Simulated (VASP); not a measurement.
# Sr2ReNiN6 (I4/m) in VASP: settings compared, part 2 of 2

VASP 6.6.1. Earlier steps stand in the parts before.

### 3 Single point, LDA

INCAR

```
ALGO = Normal ; EDIFF = 1E-6
ENCUT = 520 ; ISIF = 2
ISMEAR = 0 ; LASPH = True
LCHARG = False ; LREAL = False
LWAVE = False ; NBANDS = 44
NELECT = 69.0 ; NELM = 60
PREC = Accurate ; SIGMA = 0.02
```

KPOINTS

```
k-points
0
Gamma
  5 5 5
```

POSCAR

```
Sr2ReNiN6
1.0
    0.0000000000      5.6524900000      0.0000000000
    5.6524900000      0.0000000000      0.0000000000
    2.8262450000      2.8262450000     -4.0355490000
Re Ni N Sr
1 1 6 2
Direct
    0.5000000000      0.5000000000      0.0000000000
    0.0000000000      0.0000000000      0.0000000000
    0.2277000000      0.2861000000      0.0000000000
    0.2861000000      0.7723000000      0.0000000000
    0.7723000000      0.7139000000      0.0000000000
    0.7139000000      0.2277000000      0.0000000000
    0.2571000000      0.2571000000      0.4858000000
    0.7429000000      0.7429000000      0.5142000000
    0.7500000000      0.2500000000      0.5000000000
    0.2500000000      0.7500000000      0.5000000000
```

Potentials or basis: VASP PAW LDA potentials, release 64 (Re, Ni, N, Sr_sv).

Command:

```
> cat potpaw_LDA.64/Re/POTCAR potpaw_LDA.64/Ni/POTCAR potpaw_LDA.64/N/POTCAR potpaw_LDA.64/Sr_sv/POTCAR > POTCAR
> mpirun -np 1 vasp_std > vasp.out
```

OUTCAR:

```text
EDIFF = 1E-6
   ENCUT = 520
   ISIF = 2
   ISMEAR = 0
   LASPH = True
   LREAL = False
   NELECT = 69.0
   NELM = 60
   PREC = Accurate

 ion  position               nearest neighbor table
   1  0.500  0.500  0.000-   3 1.96   4 1.96   5 1.96   6 1.96   7 1.96   8 1.96  10 3.47   9 3.47
                             9 3.47  10 3.47   9 3.47  10 3.47  10 3.47   9 3.47
   2  0.000  0.000  0.000-   3 2.07   4 2.07   5 2.07   6 2.07   8 2.08   7 2.08   9 3.47   9 3.47
                            10 3.47  10 3.47   9 3.47  10 3.47   9 3.47  10 3.47
   3  0.228  0.286  0.000-   1 1.96   2 2.07   9 2.68  10 2.68   9 3.01  10 3.01
   4  0.286  0.772  0.000-   1 1.96   2 2.07  10 2.68   9 2.68  10 3.01   9 3.01
   5  0.772  0.714  0.000-   1 1.96   2 2.07   9 2.68  10 2.68   9 3.01  10 3.01
   6  0.714  0.228  0.000-   1 1.96   2 2.07  10 2.68   9 2.68  10 3.01   9 3.01
   7  0.257  0.257  0.486-   1 1.96   2 2.08   9 2.83  10 2.83  10 2.83   9 2.83
   8  0.743  0.743  0.514-   1 1.96   2 2.08  10 2.83   9 2.83  10 2.83   9 2.83
   9  0.750  0.250  0.500-   4 2.68   6 2.68   3 2.68   5 2.68   8 2.83   7 2.83   7 2.83   8 2.83
                             6 3.01   5 3.01   4 3.01   3 3.01   1 3.47   2 3.47   1 3.47   1 3.47
  10  0.250  0.750  0.500-   3 2.68   5 2.68   4 2.68   6 2.68   8 2.83   7 2.83   7 2.83   8 2.83
                             3 3.01   5 3.01   4 3.01   6 3.01   1 3.47   2 3.47   2 3.47   1 3.47

  LATTYP: Found a body centered tetragonal cell.
 ALAT       =     5.6524900000
 C/A-ratio  =     1.4278836407

  Lattice vectors:

 A1 = (  -2.8262450000,   2.8262450000,   4.0355490000)
 A2 = (   2.8262450000,  -2.8262450000,   4.0355490000)
 A3 = (   2.8262450000,   2.8262450000,  -4.0355490000)

Analysis of symmetry for initial positions (statically):
=====================================================================
 Subroutine PRICEL returns:
 Original cell was already a primitive cell.

 Routine SETGRP: Setting up the symmetry group for a
 body centered tetragonal supercell.

 Subroutine GETGRP returns: Found  8 space group operations
 (whereof  8 operations were pure point group operations)
 out of a pool of 16 trial point group operations.

The static configuration has the point symmetry C_4h.

Analysis of symmetry for dynamics (positions and initial velocities):
=====================================================================
 Subroutine PRICEL returns:
 Original cell was already a primitive cell.

 Routine SETGRP: Setting up the symmetry group for a
 body centered tetragonal supercell.

 Subroutine GETGRP returns: Found  8 space group operations
 (whereof  8 operations were pure point group operations)
 out of a pool of 16 trial point group operations.

The dynamic configuration has the point symmetry C_4h.

 Subroutine INISYM returns: Found  8 space group operations
 (whereof  8 operations are pure point group operations),
 and found     1 'primitive' translations

----------------------------------------------------------------------------------------

                                     Primitive cell

  volume of cell :     128.9384

  direct lattice vectors                    reciprocal lattice vectors
     0.000000000  5.652490000  0.000000000     0.000000000  0.176913183  0.123898880
     5.652490000  0.000000000  0.000000000     0.176913183  0.000000000  0.123898880
     2.826245000  2.826245000 -4.035549000     0.000000000  0.000000000 -0.247797759

  length of vectors
     5.652490000  5.652490000  5.679874764     0.215984275  0.215984275  0.247797759

[... 80 lines left out ...]
   NGX,Y,Z   is equivalent  to a cutoff of  12.35, 12.35, 12.29 a.u.
   NGXF,Y,Z  is equivalent  to a cutoff of  24.71, 24.71, 24.59 a.u.
 SYSTEM =  unknown system
   PREC   = accura    normal or accurate (medium, high low for compatibility)
   ISTART =      0    job   : 0-new  1-cont  2-samecut
   ICHARG =      2    charge: 1-file 2-atom 10-const
   ISPIN  =      1    spin polarized calculation?
   LNONCOLLINEAR =      F non collinear calculations
   LSORBIT =      F    spin-orbit coupling
   LASPH  =      T    aspherical Exc in radial PAW
   ENCUT  =  520.0 eV  38.22 Ry    6.18 a.u.  10.51 10.51 10.56*2*pi/ulx,y,z
   NELM   =     60;   NELMIN=  2; NELMDL= -5     # of ELM steps
   EDIFF  = 0.1E-05   stopping-criterion for ELM
   LREAL  =      F    real-space projection
   EDIFFG = 0.1E-04   stopping-criterion for IOM
   NSW    =      0    number of steps for IOM
   IBRION =     -1    ionic relax: 0-MD 1-quasi-New 2-CG
   NFREE  =      0    steps in history (QN), initial steepest desc. (CG)
   ISIF   =      2    stress and relaxation
   ISYM   =      2    0-nonsym 1-usesym 2-fastsym
   POTIM  = 0.5000    time-step for ionic-motion
   TEBEG  =    0.0;   TEEND  =   0.0 temperature during run
   PSTRESS=    0.0 pullay stress
   NELECT =      69.0000    total number of electrons
   NUPDOWN=      -1.0000    fix difference up-down
   EMIN   =  10.00;   EMAX   =-10.00  energy-range for DOS
   EFERMI =   0.00;   METHOD = LEGACY
   ISMEAR =     0;   SIGMA  =   0.02  broadening in eV -4-tet -1-fermi 0-gaus
   EFERMI_NEDOS =   21; number of points for ismear=-14 and -15
   IALGO  =     38    algorithm
   IMIX   =      4    mixing-type and parameters
     AMIX     =   0.40;   BMIX     =  1.00
     AMIX_MAG =   1.60;   BMIX_MAG =  1.00
  volume/ion in A,a.u.               =      12.89        87.01
  Fermi-wavevector in a.u.,A,eV,Ry     =   1.329119  2.511670 24.035462  1.766557
  Thomas-Fermi vector in A             =   2.458305
   LORBIT       =      0    0 simple, 1 ext, 2 COOP (PROOUT), +10 PAW based schemes
   GGA     = CA    functional components
   LHFCALC =     F    Hartree Fock is set to
   AEXX    =    0.0000 exact exchange contribution
   IVDW    =     0    specifies the selected vdW correction
   LEPSILON=     F    determine dielectric tensor
   LRPA    =     F    only Hartree local field effects (RPA)
 non-spin polarized calculation
 Gauss-broadening in eV      SIGMA  =   0.02
  energy-cutoff  :      520.00
  volume of cell :      128.94
 maximum number of plane-waves:      3507
 NGX is ok and might be reduce to    42
   NGX = 21   NGY = 21   NGZ = 21

 number of electron      68.9999982 magnetization

 Free energy of the ion-electron system (eV)
  ---------------------------------------------------
  ext. energy  EPLUGINS =         0.00000000
  ---------------------------------------------------
  free energy    TOTEN  =       -68.60610584 eV

  energy without entropy =      -68.60508610  energy(sigma->0) =      -68.60559597

 E-fermi :   4.4300     XC(G=0): -11.7162

 val. band max:        4.4190478731   @ k =   0.2000   0.2000  -0.0000
 cond. band min:       4.4422910042   @ k =  -0.2000  -0.4000   0.2000
 fundamental gap:      0.0232431311
 Fermi energy:         4.4299895480

 k-point     1 :       0.0000    0.0000    0.0000
  band No.  band energies     occupation
      1     -29.7733      2.00000
      2     -29.7275      2.00000
      3     -12.1655      2.00000
      4     -12.1323      2.00000
      5     -12.1323      2.00000
      6     -11.9161      2.00000
[... 976 lines left out ...]
     43      10.4204      0.00000
     44      10.9155      0.00000

------------------------ aborting loop because EDIFF is reached ----------------------------------------

  FORCE on cell =-STRESS in cart. coord.  units (eV):
  Direction    XX          YY          ZZ          XY          YZ          ZX
  --------------------------------------------------------------------------------------
  -------------------------------------------------------------------------------------
  Total        5.4762299      5.4762299      5.1528658     -0.0000000     -0.0000000      0.0000000
  in kB       68.0471633     68.0471633     64.0290690     -0.0000001     -0.0000000      0.0000000
  external PRESSURE =      66.7077985 kB  Pullay stress =       0.0000000 kB

 VOLUME and BASIS-vectors are now :
 -----------------------------------------------------------------------------
  energy-cutoff  :      520.00
  volume of cell :      128.94
      direct lattice vectors                 reciprocal lattice vectors
     0.000000000  5.652490000  0.000000000     0.000000000  0.176913183  0.123898880
     5.652490000  0.000000000  0.000000000     0.176913183  0.000000000  0.123898880
     2.826245000  2.826245000 -4.035549000     0.000000000  0.000000000 -0.247797759

 POSITION                                       TOTAL-FORCE (eV/Angst)
 -----------------------------------------------------------------------------------
      2.82625      2.82625      0.00000         0.000000      0.000000      0.000000
      0.00000      0.00000      0.00000         0.000000      0.000000      0.000000
      1.61718      1.28707      0.00000        -0.685843     -0.920215      0.000000
      4.36542      1.61718      0.00000         0.920215     -0.685843      0.000000
      4.03531      4.36542      0.00000         0.685843      0.920215      0.000000
      1.28707      4.03531      0.00000        -0.920215      0.685843      0.000000
      2.82625      2.82625     -1.96047        -0.000000      0.000000     -1.286943
      5.65249      5.65249     -2.07508         0.000000      0.000000      1.286943
      2.82625      5.65249     -2.01777         0.000000      0.000000      0.000000
      5.65249      2.82625     -2.01777         0.000000      0.000000      0.000000
 -----------------------------------------------------------------------------------
    total drift:                                0.000000      0.000000     -0.000000

  FREE ENERGIE OF THE ION-ELECTRON SYSTEM (eV)
  ---------------------------------------------------
  free  energy   TOTEN  =       -68.6061058433 eV

  energy  without entropy=      -68.6050861007  energy(sigma->0) =      -68.60559597
```

It took 7.4 min on 1 thread of Intel Xeon 8259CL, shared host; peak memory 0.27 GiB.

What came out:

| Property | Result |
| --- | --- |
| Free energy | -68.6061 eV |
| Largest force | 1.287 eV/Å |

Forces on the atoms (eV/Å):
```
Re   0.000  0.000  0.000
Ni   0.000  0.000  0.000
N   -0.686 -0.920  0.000
N    0.920 -0.686  0.000
N    0.686  0.920  0.000
N   -0.920  0.686  0.000
N    0.000  0.000 -1.287
N    0.000  0.000  1.287
Sr   0.000  0.000  0.000
Sr   0.000  0.000  0.000
```

Levels at points of the mesh, in eV from the Fermi level:
```tsv
k point	band 32	band 33	band 34	band 35	band 36	band 37	band 38	band 39
(0.00, 0.00, 0.00)	-0.08	-0.06	-0.06	0.26	0.43	0.43	1.46	1.46
```

Caveat: the cell carries a net charge on a neutralising background, which shifts energy and pressure; the cell is charged against a uniform background, so pressure and absolute levels hang on convention; spin-orbit coupling is left out, which moves the levels of the heavy elements; the run has no spin polarisation; forces of over 1 eV/Å act on the atoms, so gaps and moduli don't describe the material at rest.
